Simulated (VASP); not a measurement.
# Si (Fd-3m) in VASP: notebook

Aim: see how the results for Si move with the level of theory and the settings. Levels: PBE, r2SCAN. Tasks: single point.

Program: VASP 6.6.1. These are calculated values, not measurements. Logs are shortened: lines on timing, memory, paths and dates and some standing lists are left out, and cuts for length are marked.

## Step 1: The cell of the first run

Symmetry: Fd-3m, No. 227, cubic system. The conventional cell has a = 5.444 Å, b = 5.444 Å, c = 5.444 Å, α = 90.00°, β = 90.00°, γ = 90.00°. Within 3.1 Å of Si (site symmetry -43m) lie 4 Si at 2.36 Å.

## Step 2: Single point, PBE

Input file INCAR:

```
PREC = Accurate
ENCUT = 500
EDIFF = 1E-6
ISMEAR = -1
SIGMA = 0.02
LREAL = False
LASPH = True
NELM = 120
ALGO = Normal
ISIF = 2
LWAVE = False
LCHARG = False
GGA = PE
NBANDS = 11
GGA_COMPAT = False
```

Input file KPOINTS:

```
regular mesh
0
Gamma
  3 3 3
```

Input file POSCAR:

```
Si
1.0
    0.0000000000      2.7218511865      2.7218511865
    2.7218511865      0.0000000000      2.7218511865
    2.7218511865      2.7218511865      0.0000000000
Si
2
Direct
    0.5000000000      0.5000000000      0.5000000000
    0.7500000000      0.7500000000      0.7500000000
```

Potentials or basis: VASP PAW PBE potentials, release 64 (Si).

Launch:

```sh
cat potpaw_PBE.64/Si/POTCAR > POTCAR
mpirun -np 1 vasp_std > vasp.out
```

OUTCAR:

```text
PREC = Accurate
   ENCUT = 500
   EDIFF = 1E-6
   ISMEAR = -1
   LREAL = False
   LASPH = True
   NELM = 120
   ISIF = 2
   GGA = PE

 ion  position               nearest neighbor table
   1  0.500  0.500  0.500-   2 2.36   2 2.36   2 2.36   2 2.36
   2  0.750  0.750  0.750-   1 2.36   1 2.36   1 2.36   1 2.36

  LATTYP: Found a face centered cubic cell.
 ALAT       =     5.4437023730

  Lattice vectors:

 A1 = (   0.0000000000,   2.7218511865,   2.7218511865)
 A2 = (   2.7218511865,   0.0000000000,   2.7218511865)
 A3 = (   2.7218511865,   2.7218511865,   0.0000000000)

Analysis of symmetry for initial positions (statically):
=====================================================================
 Subroutine PRICEL returns:
 Original cell was already a primitive cell.

 Routine SETGRP: Setting up the symmetry group for a
 face centered cubic supercell.

 Subroutine GETGRP returns: Found 48 space group operations
 (whereof 24 operations were pure point group operations)
 out of a pool of 48 trial point group operations.

The static configuration has the point symmetry T_d .
 The point group associated with its full space group is O_h .

Analysis of symmetry for dynamics (positions and initial velocities):
=====================================================================
 Subroutine PRICEL returns:
 Original cell was already a primitive cell.

 Routine SETGRP: Setting up the symmetry group for a
 face centered cubic supercell.

 Subroutine GETGRP returns: Found 48 space group operations
 (whereof 24 operations were pure point group operations)
 out of a pool of 48 trial point group operations.

The dynamic configuration has the point symmetry T_d .
 The point group associated with its full space group is O_h .

 Subroutine INISYM returns: Found 48 space group operations
 (whereof 24 operations are pure point group operations),
 and found     1 'primitive' translations

----------------------------------------------------------------------------------------

                                     Primitive cell

  volume of cell :      40.3295

  direct lattice vectors                    reciprocal lattice vectors
     0.000000000  2.721851186  2.721851186    -0.183698507  0.183698507  0.183698507
     2.721851186  0.000000000  2.721851186     0.183698507 -0.183698507  0.183698507
     2.721851186  2.721851186  0.000000000     0.183698507  0.183698507 -0.183698507

  length of vectors
     3.849278863  3.849278863  3.849278863     0.318175148  0.318175148  0.318175148

[... 65 lines left out ...]
   ISIF   =      2    stress and relaxation
   ISYM   =      2    0-nonsym 1-usesym 2-fastsym
   POTIM  = 0.5000    time-step for ionic-motion
   TEBEG  =    0.0;   TEEND  =   0.0 temperature during run
   PSTRESS=    0.0 pullay stress
   NELECT =       8.0000    total number of electrons
   NUPDOWN=      -1.0000    fix difference up-down
   EMIN   =  10.00;   EMAX   =-10.00  energy-range for DOS
   EFERMI =   0.00;   METHOD = LEGACY
   ISMEAR =    -1;   SIGMA  =   0.02  broadening in eV -4-tet -1-fermi 0-gaus
   EFERMI_NEDOS =   21; number of points for ismear=-14 and -15
   IALGO  =     38    algorithm
   IMIX   =      4    mixing-type and parameters
     AMIX     =   0.40;   BMIX     =  1.00
     AMIX_MAG =   1.60;   BMIX_MAG =  1.00
  volume/ion in A,a.u.               =      20.16       136.08
  Fermi-wavevector in a.u.,A,eV,Ry     =   0.954766  1.804247 12.402783  0.911579
  Thomas-Fermi vector in A             =   2.083543
   LORBIT       =      0    0 simple, 1 ext, 2 COOP (PROOUT), +10 PAW based schemes
   GGA     = PE    functional components
   LHFCALC =     F    Hartree Fock is set to
   AEXX    =    0.0000 exact exchange contribution
   IVDW    =     0    specifies the selected vdW correction
   LEPSILON=     F    determine dielectric tensor
   LRPA    =     F    only Hartree local field effects (RPA)
 non-spin polarized calculation
  energy-cutoff  :      500.00
  volume of cell :       40.33
 maximum number of plane-waves:      1031
   NGX = 13   NGY = 13   NGZ = 13

 number of electron       8.0000000 magnetization

 Free energy of the ion-electron system (eV)
  ---------------------------------------------------
  ext. energy  EPLUGINS =         0.00000000
  ---------------------------------------------------
  free energy    TOTEN  =       -10.23337473 eV

  energy without entropy =      -10.23337472  energy(sigma->0) =      -10.23337472

 E-fermi :   6.2048     XC(G=0):  -9.3136

 val. band max:        5.8615495066   @ k =   0.0000   0.0000   0.0000
 cond. band min:       6.5618670886   @ k =   0.3333   0.3333   0.0000
 fundamental gap:      0.7003175821
 Fermi energy:         6.2048181718

 k-point     1 :       0.0000    0.0000    0.0000
  band No.  band energies     occupation
      1      -6.0672      2.00000
      2       5.8615      2.00000
      3       5.8615      2.00000
      4       5.8615      2.00000
      5       8.3796      0.00000
      6       8.3796      0.00000
      7       8.3796      0.00000
      8       9.1614      0.00000
      9      13.5232      0.00000
     10      13.5232      0.00000
     11      13.7951      0.00000
[... 29 lines left out ...]
 k-point     4 :      -0.3333    0.3333    0.0000
  band No.  band energies     occupation
      1      -2.8178      2.00000
      2      -0.8985      2.00000
      3       1.4525      2.00000
      4       3.7469      2.00000
      5       7.3962      0.00000
      6      11.6327      0.00000
      7      12.2774      0.00000
      8      12.8896      0.00000
      9      13.2318      0.00000
     10      13.4815      0.00000
     11      20.1687      0.00000

------------------------ aborting loop because EDIFF is reached ----------------------------------------

  FORCE on cell =-STRESS in cart. coord.  units (eV):
  Direction    XX          YY          ZZ          XY          YZ          ZX
  --------------------------------------------------------------------------------------
  -------------------------------------------------------------------------------------
  Total        0.8081648      0.8081648      0.8081648      0.0000000      0.0000000      0.0000000
  in kB       32.1060889     32.1060889     32.1060889      0.0000000      0.0000000      0.0000000
  external PRESSURE =      32.1060889 kB  Pullay stress =       0.0000000 kB

 VOLUME and BASIS-vectors are now :
 -----------------------------------------------------------------------------
  energy-cutoff  :      500.00
  volume of cell :       40.33
      direct lattice vectors                 reciprocal lattice vectors
     0.000000000  2.721851186  2.721851186    -0.183698507  0.183698507  0.183698507
     2.721851186  0.000000000  2.721851186     0.183698507 -0.183698507  0.183698507
     2.721851186  2.721851186  0.000000000     0.183698507  0.183698507 -0.183698507

 POSITION                                       TOTAL-FORCE (eV/Angst)
 -----------------------------------------------------------------------------------
      2.72185      2.72185      2.72185        -0.000000     -0.000000     -0.000000
      4.08278      4.08278      4.08278         0.000000      0.000000      0.000000
 -----------------------------------------------------------------------------------
    total drift:                                0.000000      0.000000     -0.000000

  FREE ENERGIE OF THE ION-ELECTRON SYSTEM (eV)
  ---------------------------------------------------
  free  energy   TOTEN  =       -10.2333747264 eV

  energy  without entropy=      -10.2333747206  energy(sigma->0) =      -10.23337472
```

Run time: 4.1 s. Hardware: 1 thread of Intel Xeon 8259CL, shared host; peak memory 0.14 GiB.

Results:

```
Free energy            : -10.2334 eV
Pressure               : 3.2 GPa
Band gap on the k mesh : 0.70 eV (least direct gap 2.52 eV)
```

Caveat: the k points lie up to 0.67 Å⁻¹ apart; an odd mesh through Γ misses points on the zone boundary, where band edges can lie.

## Step 3: Single point, r2SCAN

POSCAR is that of step 2.

Input file INCAR.step1:

```
SYSTEM = Si
PREC = Accurate ; ENCUT = 550
ISMEAR = -1 ; SIGMA = 0.05
LREAL = .FALSE. ; LASPH = .TRUE.
NELM = 120 ; NBANDS = 11
GGA = PE ; ALGO = Normal
EDIFF = 1E-5 ; LWAVE = .TRUE.
LCHARG = .FALSE. ; GGA_COMPAT = .FALSE.
```

Input file INCAR.step2:

```
SYSTEM = Si
PREC = Accurate ; ENCUT = 550
EDIFF = 1E-6 ; ISMEAR = -1
SIGMA = 0.05 ; LREAL = .FALSE.
LASPH = .TRUE. ; NELM = 120
ALGO = Normal ; ISIF = 2
LWAVE = .FALSE. ; LCHARG = .FALSE.
METAGGA = R2SCAN ; LMIXTAU = .TRUE.
NBANDS = 11 ; ISTART = 1
GGA_COMPAT = .FALSE.
```

Input file KPOINTS:

```
Automatic mesh
0
G
  8 8 8
  0 0 0
```

Potentials or basis: VASP PAW PBE potentials, release 64 (Si).

Launch:

```sh
cat potpaw_PBE.64/Si/POTCAR > POTCAR
cp INCAR.step1 INCAR
mpirun -np 1 vasp_std > vasp.out
cp INCAR.step2 INCAR
mpirun -np 1 vasp_std > vasp.out
```

OUTCAR:

```text
SYSTEM = Si
   PREC = Accurate
   ENCUT = 550
   EDIFF = 1E-6
   ISMEAR = -1
   LREAL = .FALSE.
   LASPH = .TRUE.
   NELM = 120
   ISIF = 2
   METAGGA = R2SCAN
   ISTART = 1

 ion  position               nearest neighbor table
   1  0.500  0.500  0.500-   2 2.36   2 2.36   2 2.36   2 2.36
   2  0.750  0.750  0.750-   1 2.36   1 2.36   1 2.36   1 2.36

  LATTYP: Found a face centered cubic cell.
 ALAT       =     5.4437023730

  Lattice vectors:

 A1 = (   0.0000000000,   2.7218511865,   2.7218511865)
 A2 = (   2.7218511865,   0.0000000000,   2.7218511865)
 A3 = (   2.7218511865,   2.7218511865,   0.0000000000)

Analysis of symmetry for initial positions (statically):
=====================================================================
 Subroutine PRICEL returns:
 Original cell was already a primitive cell.

 Routine SETGRP: Setting up the symmetry group for a
 face centered cubic supercell.

 Subroutine GETGRP returns: Found 48 space group operations
 (whereof 24 operations were pure point group operations)
 out of a pool of 48 trial point group operations.

The static configuration has the point symmetry T_d .
 The point group associated with its full space group is O_h .

Analysis of symmetry for dynamics (positions and initial velocities):
=====================================================================
 Subroutine PRICEL returns:
 Original cell was already a primitive cell.

 Routine SETGRP: Setting up the symmetry group for a
 face centered cubic supercell.

 Subroutine GETGRP returns: Found 48 space group operations
 (whereof 24 operations were pure point group operations)
 out of a pool of 48 trial point group operations.

The dynamic configuration has the point symmetry T_d .
 The point group associated with its full space group is O_h .

 Subroutine INISYM returns: Found 48 space group operations
 (whereof 24 operations are pure point group operations),
 and found     1 'primitive' translations

----------------------------------------------------------------------------------------

                                     Primitive cell

  volume of cell :      40.3295

  direct lattice vectors                    reciprocal lattice vectors
     0.000000000  2.721851186  2.721851186    -0.183698507  0.183698507  0.183698507
     2.721851186  0.000000000  2.721851186     0.183698507 -0.183698507  0.183698507
     2.721851186  2.721851186  0.000000000     0.183698507  0.183698507 -0.183698507

  length of vectors
     3.849278863  3.849278863  3.849278863     0.318175148  0.318175148  0.318175148

  position of ions in fractional coordinates (direct lattice)
     0.500000000  0.500000000  0.500000000
     0.750000000  0.750000000  0.750000000

  ion indices of the primitive-cell ions
   primitive index   ion index
                 1           1
                 2           2

----------------------------------------------------------------------------------------

 KPOINTS: Automatic mesh

Automatic generation of k-mesh.
 Grid dimensions read from file:
 generate k-points for:    8    8    8
[... 23 lines left out ...]
  0.250000  0.000000  0.000000      8.000000
  0.375000  0.000000  0.000000      8.000000
  0.500000  0.000000  0.000000      4.000000
  0.125000  0.125000  0.000000      6.000000
[... 16 lines left out ...]
  0.500000  0.250000  0.125000     48.000000
 -0.375000  0.250000  0.125000     24.000000
 [... further k-points ...]
   k-points           NKPTS =     29   k-points in BZ     NKDIM =     29   number of bands    NBANDS=     11
   number of dos      NEDOS =    301   number of ions     NIONS =      2
   total plane-waves  NPLWV =  27000
   dimension x,y,z NGX =    30 NGY =   30 NGZ =   30
   dimension x,y,z NGXF=    60 NGYF=   60 NGZF=   60
   ions per type =               2
   NGX,Y,Z   is equivalent  to a cutoff of  12.96, 12.96, 12.96 a.u.
   NGXF,Y,Z  is equivalent  to a cutoff of  25.91, 25.91, 25.91 a.u.
 SYSTEM =  Si
   PREC   = accura    normal or accurate (medium, high low for compatibility)
   ISTART =      1    job   : 0-new  1-cont  2-samecut
   ICHARG =      0    charge: 1-file 2-atom 10-const
   ISPIN  =      1    spin polarized calculation?
   LNONCOLLINEAR =      F non collinear calculations
   LSORBIT =      F    spin-orbit coupling
   LASPH  =      T    aspherical Exc in radial PAW
   ENCUT  =  550.0 eV  40.42 Ry    6.36 a.u.   7.36  7.36  7.36*2*pi/ulx,y,z
   NELM   =    120;   NELMIN=  2; NELMDL=  0     # of ELM steps
   EDIFF  = 0.1E-05   stopping-criterion for ELM
   LREAL  =      F    real-space projection
   EDIFFG = 0.1E-04   stopping-criterion for IOM
   NSW    =      0    number of steps for IOM
   IBRION =     -1    ionic relax: 0-MD 1-quasi-New 2-CG
   NFREE  =      0    steps in history (QN), initial steepest desc. (CG)
   ISIF   =      2    stress and relaxation
   ISYM   =      2    0-nonsym 1-usesym 2-fastsym
   POTIM  = 0.5000    time-step for ionic-motion
   TEBEG  =    0.0;   TEEND  =   0.0 temperature during run
   PSTRESS=    0.0 pullay stress
   NELECT =       8.0000    total number of electrons
   NUPDOWN=      -1.0000    fix difference up-down
   EMIN   =  10.00;   EMAX   =-10.00  energy-range for DOS
   EFERMI =   0.00;   METHOD = LEGACY
   ISMEAR =    -1;   SIGMA  =   0.05  broadening in eV -4-tet -1-fermi 0-gaus
   EFERMI_NEDOS =   21; number of points for ismear=-14 and -15
   IALGO  =     38    algorithm
   IMIX   =      4    mixing-type and parameters
     AMIX     =   0.40;   BMIX     =  1.00
     AMIX_MAG =   1.60;   BMIX_MAG =  1.00
  volume/ion in A,a.u.               =      20.16       136.08
  Fermi-wavevector in a.u.,A,eV,Ry     =   0.954766  1.804247 12.402783  0.911579
  Thomas-Fermi vector in A             =   2.083543
   LORBIT       =      0    0 simple, 1 ext, 2 COOP (PROOUT), +10 PAW based schemes
   METAGGA = R2SCAN    functional components
   LHFCALC =     F    Hartree Fock is set to
   AEXX    =    0.0000 exact exchange contribution
   IVDW    =     0    specifies the selected vdW correction
   LEPSILON=     F    determine dielectric tensor
   LRPA    =     F    only Hartree local field effects (RPA)
 non-spin polarized calculation
  energy-cutoff  :      550.00
  volume of cell :       40.33
 maximum number of plane-waves:      1243
 NGX is ok and might be reduce to    30

 number of electron       8.0000001 magnetization

 Free energy of the ion-electron system (eV)
  ---------------------------------------------------
  ext. energy  EPLUGINS =         0.00000000
  ---------------------------------------------------
  free energy    TOTEN  =       -17.54697352 eV

  energy without entropy =      -17.54696915  energy(sigma->0) =      -17.54697134

 E-fermi :   6.0590     XC(G=0):  -9.8258

 val. band max:        5.6660959949   @ k =   0.0000   0.0000   0.0000
 cond. band min:       6.4913399406   @ k =   0.3750   0.3750   0.0000
 fundamental gap:      0.8252439457
 Fermi energy:         6.0589517755

 k-point     1 :       0.0000    0.0000    0.0000
  band No.  band energies     occupation
      1      -6.8091      2.00000
      2       5.6661      1.99923
      3       5.6661      1.99923
      4       5.6661      1.99923
      5       8.4210      0.00000
      6       8.4210      0.00000
      7       8.4210      0.00000
      8       9.5671      0.00000
      9      13.7887      0.00000
     10      13.7887      0.00000
     11      14.3354      0.00000
[... 309 lines left out ...]
 k-point    24 :      -0.3750    0.2500    0.1250
  band No.  band energies     occupation
      1      -3.8095      2.00000
      2      -1.3808      2.00000
      3       2.0982      2.00000
      4       3.4122      2.00000
      5       9.0438      0.00000
      6       9.0779      0.00000
      7      11.9850      0.00000
      8      13.2568      0.00000
      9      13.5760      0.00000
     10      16.8970      0.00000
     11      18.0954      0.00000

 [... further k-points ...]

------------------------ aborting loop because EDIFF is reached ----------------------------------------

  FORCE on cell =-STRESS in cart. coord.  units (eV):
  Direction    XX          YY          ZZ          XY          YZ          ZX
  --------------------------------------------------------------------------------------
  -------------------------------------------------------------------------------------
  Total       -0.0509357     -0.0509357     -0.0509357     -0.0000000      0.0000000     -0.0000000
  in kB       -2.0235290     -2.0235290     -2.0235290     -0.0000000      0.0000000     -0.0000000
  external PRESSURE =      -2.0235290 kB  Pullay stress =       0.0000000 kB

 VOLUME and BASIS-vectors are now :
 -----------------------------------------------------------------------------
  energy-cutoff  :      550.00
  volume of cell :       40.33
      direct lattice vectors                 reciprocal lattice vectors
     0.000000000  2.721851186  2.721851186    -0.183698507  0.183698507  0.183698507
     2.721851186  0.000000000  2.721851186     0.183698507 -0.183698507  0.183698507
     2.721851186  2.721851186  0.000000000     0.183698507  0.183698507 -0.183698507

 POSITION                                       TOTAL-FORCE (eV/Angst)
 -----------------------------------------------------------------------------------
      2.72185      2.72185      2.72185         0.000000      0.000000      0.000000
      4.08278      4.08278      4.08278        -0.000000     -0.000000     -0.000000
 -----------------------------------------------------------------------------------
    total drift:                                0.000000     -0.000000     -0.000000

  FREE ENERGIE OF THE ION-ELECTRON SYSTEM (eV)
  ---------------------------------------------------
  free  energy   TOTEN  =       -17.5469735234 eV

  energy  without entropy=      -17.5469691524  energy(sigma->0) =      -17.54697134
```

It took 48 s on 1 thread of Intel Xeon 8259CL, shared host; peak memory 0.16 GiB.

Results:

```
Free energy            : -17.5470 eV
Pressure               : -0.2 GPa
Band gap on the k mesh : 0.83 eV (least direct gap 2.75 eV)
```

Caveat: the PAW data sets were made with another functional, which shifts forces and pressure a little.
